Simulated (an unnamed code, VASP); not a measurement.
## Two plane-wave programs on SnS2

File INCAR:

```
SYSTEM = SnS2
ALGO = Normal ; DIPOL = 0.5 0.5 0.500
EDIFF = 1E-6 ; ENCUT = 400
GGA = PS ; GGA_COMPAT = .FALSE.
IDIPOL = 3 ; ISIF = 2
ISMEAR = 0 ; KPAR = 4
LASPH = .TRUE. ; LCHARG = .FALSE.
LDIPOL = .TRUE. ; LREAL = .FALSE.
LWAVE = .FALSE. ; NBANDS = 136
NELM = 120 ; NELMDL = -8
PREC = Accurate ; SIGMA = 0.05
```

Contents of KPOINTS:

```
k-points
0
G
  5 4 1
  0 0 0
```

Contents of POSCAR:

```
SnS2
1.0
    6.0589188786      0.0000000000      0.0000000000
    0.0000000000      6.3242618826      0.0000000000
    0.0000000000      0.0000000000     29.6052572013
Sn S
9 18
Direct
    0.0000000000      0.5000000000      0.2533333843
    0.0000000000      0.0000000000      0.3150000382
    0.0000000000      0.5000000000      0.3766666922
    0.0000000000      0.0000000000      0.4383333461
    0.0000000000      0.5000000000      0.5000000000
    0.0000000000      0.0000000000      0.5616666539
    0.0000000000      0.5000000000      0.6233333078
    0.0000000000      0.0000000000      0.6849999618
    0.0000000000      0.5000000000      0.7466666157
    0.7567569599      0.8333333333      0.2533333843
    0.2432430401      0.1666666667      0.2533333843
    0.7567569599      0.3333333333      0.3150000382
    0.2432430401      0.6666666667      0.3150000382
    0.7567569599      0.8333333333      0.3766666922
    0.2432430401      0.1666666667      0.3766666922
    0.7567569599      0.3333333333      0.4383333461
    0.2432430401      0.6666666667      0.4383333461
    0.7567569599      0.8333333333      0.5000000000
    0.2432430401      0.1666666667      0.5000000000
    0.7567569599      0.3333333333      0.5616666539
    0.2432430401      0.6666666667      0.5616666539
    0.7567569599      0.8333333333      0.6233333078
    0.2432430401      0.1666666667      0.6233333078
    0.7567569599      0.3333333333      0.6849999618
    0.2432430401      0.6666666667      0.6849999618
    0.7567569599      0.8333333333      0.7466666157
    0.2432430401      0.1666666667      0.7466666157
```

Input for the unnamed code:

```yaml
crystal:
  lattice:
    - [6.0589188786, 0.0, 0.0]
    - [0.0, 6.3242618826, 0.0]
    - [0.0, 0.0, 29.6052572013]
  atoms:
    - { symbol: Sn, position: [0.0, 0.5, 0.2533333843] }
    - { symbol: S, position: [0.7567569599, 0.8333333333, 0.2533333843] }
    - { symbol: S, position: [0.2432430401, 0.1666666667, 0.2533333843] }
    - { symbol: Sn, position: [0.0, 0.0, 0.3150000382] }
    - { symbol: S, position: [0.7567569599, 0.3333333333, 0.3150000382] }
    - { symbol: S, position: [0.2432430401, 0.6666666667, 0.3150000382] }
    - { symbol: Sn, position: [0.0, 0.5, 0.3766666922] }
    - { symbol: S, position: [0.7567569599, 0.8333333333, 0.3766666922] }
    - { symbol: S, position: [0.2432430401, 0.1666666667, 0.3766666922] }
    - { symbol: Sn, position: [0.0, 0.0, 0.4383333461] }
    - { symbol: S, position: [0.7567569599, 0.3333333333, 0.4383333461] }
    - { symbol: S, position: [0.2432430401, 0.6666666667, 0.4383333461] }
    - { symbol: Sn, position: [0.0, 0.5, 0.5] }
    - { symbol: S, position: [0.7567569599, 0.8333333333, 0.5] }
    - { symbol: S, position: [0.2432430401, 0.1666666667, 0.5] }
    - { symbol: Sn, position: [0.0, 0.0, 0.5616666539] }
    - { symbol: S, position: [0.7567569599, 0.3333333333, 0.5616666539] }
    - { symbol: S, position: [0.2432430401, 0.6666666667, 0.5616666539] }
    - { symbol: Sn, position: [0.0, 0.5, 0.6233333078] }
    - { symbol: S, position: [0.7567569599, 0.8333333333, 0.6233333078] }
    - { symbol: S, position: [0.2432430401, 0.1666666667, 0.6233333078] }
    - { symbol: Sn, position: [0.0, 0.0, 0.6849999618] }
    - { symbol: S, position: [0.7567569599, 0.3333333333, 0.6849999618] }
    - { symbol: S, position: [0.2432430401, 0.6666666667, 0.6849999618] }
    - { symbol: Sn, position: [0.0, 0.5, 0.7466666157] }
    - { symbol: S, position: [0.7567569599, 0.8333333333, 0.7466666157] }
    - { symbol: S, position: [0.2432430401, 0.1666666667, 0.7466666157] }
basis:
  ecutwfc: 420
kpoints:
  mp_grid: { grid: [5, 4, 1] }
hamiltonian:
  xc: pbesol
scf:
  occupations: { method: gaussian, width: 0.05 }
output:
  forces: true
  stress: true
  eigenvalues: true
  write_density: true
  write_potential: true
  elf: true
  volumetric_format: npy
efield:
  axis: 3
  dipole_correction: true
  ramp_width: 0.04
```

Alike in both runs: task single point; functional PBEsol; k mesh 5 × 4 × 1; occupations gaussian, width 0.05 eV; no spin polarisation.

```csv
,VASP,unnamed code
version,VASP 6.6.1,unnamed code
potentials or method,"VASP PAW PBE potentials, release 64 (Sn_d, S)","scalar-relativistic, plane waves, PAW"
plane-wave cutoff (eV),400,420
valence electrons in the cell,234,234
```

VASP gave:

| Item | Value |
| --- | --- |
| gap on the k mesh at the Fermi level (eV) | 0.18 |
| least direct gap on the mesh (eV) | 0.18 |
| rms of the force components (eV/Å) | 0.395 |

Problem. Estimate the unnamed code's values.

Solution. gap on the k mesh at the Fermi level (eV): 0.16; least direct gap on the mesh (eV): 0.16; rms of the force components (eV/Å): 0.394.

VASP's potentials were made for PBE, not for PBEsol. With one functional, cell and mesh, what is left measures potentials, basis and numerics. The unnamed code's warnings: xc potential rough in thin density.

Time and hardware:

- unnamed code: 76 s of wall time on 2 threads of an Intel Xeon 6975P-C (Granite Rapids), started by `dft run input.yaml --threads 2 --pin off --max-ram 5120MiB --backend cpu --events-out ev --progress --plain --runs-dir out`.

Each run was timed once on a host shared with other jobs, which can slow it. A run may also have computed things that aren't shown. The unnamed code was a development build.
